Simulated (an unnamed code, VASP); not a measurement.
# CaMg3S4: VASP beside the unnamed code

Contents of POSCAR:

```
CaMg3S4
1.0
   -2.7403350215      2.7403350215      5.3950971416
    2.7403350215     -2.7403350215      5.3950971416
    2.7403350215      2.7403350215     -5.3950971416
Mg S Ca
3 4 1
Direct
    0.7500000000      0.2500000000      0.5000000000
    0.0000000000      0.0000000000      0.0000000000
    0.2500000000      0.7500000000      0.5000000000
    0.5000000000      0.0000000000      0.5000000000
    0.7613327032      0.7613327032      0.0000000000
    0.0000000000      0.5000000000      0.5000000000
    0.2386672968      0.2386672968      0.0000000000
    0.5000000000      0.5000000000      0.0000000000
```

Contents of INCAR.step1:

```
  PREC = Accurate
  ENCUT = 520
  ISMEAR = 0
  SIGMA = 0.01
  LREAL = False
  LASPH = True
  NELM = 100
  NBANDS = 30
  GGA = PE
  ALGO = Normal
  EDIFF = 1E-4
  LWAVE = True
  LCHARG = False
```

The input INCAR.step2:

```
  PREC = Accurate
  ENCUT = 520
  EDIFF = 1E-7
  ISMEAR = 0
  SIGMA = 0.01
  LREAL = False
  LASPH = True
  NELM = 100
  ALGO = Normal
  ISIF = 2
  LWAVE = False
  LCHARG = False
  METAGGA = R2SCAN
  LMIXTAU = True
  NBANDS = 30
  ISTART = 1
```

KPOINTS

```
Automatic mesh
0
Gamma
  6 6 6
```

Input for the unnamed code:

```yaml
crystal:
  lattice:
    - [-2.7403350215, 2.7403350215, 5.3950971416]
    - [2.7403350215, -2.7403350215, 5.3950971416]
    - [2.7403350215, 2.7403350215, -5.3950971416]
  atoms:
    - { symbol: Mg, position: [0.75, 0.25, 0.5] }
    - { symbol: S, position: [0.5, 0.0, 0.5] }
    - { symbol: Mg, position: [0.0, 0.0, 0.0] }
    - { symbol: S, position: [0.7613327032, 0.7613327032, 0.0] }
    - { symbol: Mg, position: [0.25, 0.75, 0.5] }
    - { symbol: S, position: [0.0, 0.5, 0.5] }
    - { symbol: Ca, position: [0.5, 0.5, 0.0] }
    - { symbol: S, position: [0.2386672968, 0.2386672968, 0.0] }
kpoints:
  mp_grid: { grid: [6, 6, 6] }
hamiltonian:
  xc: r2scan
scf:
  occupations: { method: fixed }
  n_extra_bands: 6
output:
  forces: true
  stress: true
  eigenvalues: true
```

Alike in both runs: task single point; functional r2SCAN; k mesh 6 × 6 × 6; no spin polarisation.

```csv
,VASP,unnamed code
version,VASP 6.6.1,unnamed code
potentials or method,"VASP PAW PBE potentials, release 64 (Mg, S, Ca_sv)","plane waves, PAW"
plane-wave cutoff (eV),520,500
occupations,"gaussian, width 0.01 eV",fixed
valence electrons in the cell,40,64
```

```csv
,VASP,unnamed code,unnamed code less VASP
gap on the k mesh at the Fermi level (eV),2.95,2.99,+0.040
pressure (GPa),-4.0,-3.8,+0.16
rms of the force components (eV/Å),0.019,0.009,-0.0097
```

VASP's potentials were made for PBE, not for r2SCAN. VASP's potentials hold 40 valence electrons a cell and the unnamed code's 64, so a difference there can come from the potentials and not from the codes.

Time and hardware:

|  | VASP | unnamed code |
| --- | --- | --- |
| wall time | not given | 22 s |
| run on | 1 core | 2 threads |
| processor | Intel Xeon 8259CL | Arm Neoverse N1 |
| launch command | `mpirun -np 1 vasp_std > vasp.out` | `dft run input.yaml --threads 2 --pin off --max-ram 3686MiB --backend cpu --events-out ev --progress --plain --runs-dir out` |

Each run was timed once on a shared host, so it is rough. A run may also have computed things that aren't shown. The unnamed code was a development build. These times show the scale of the cost.
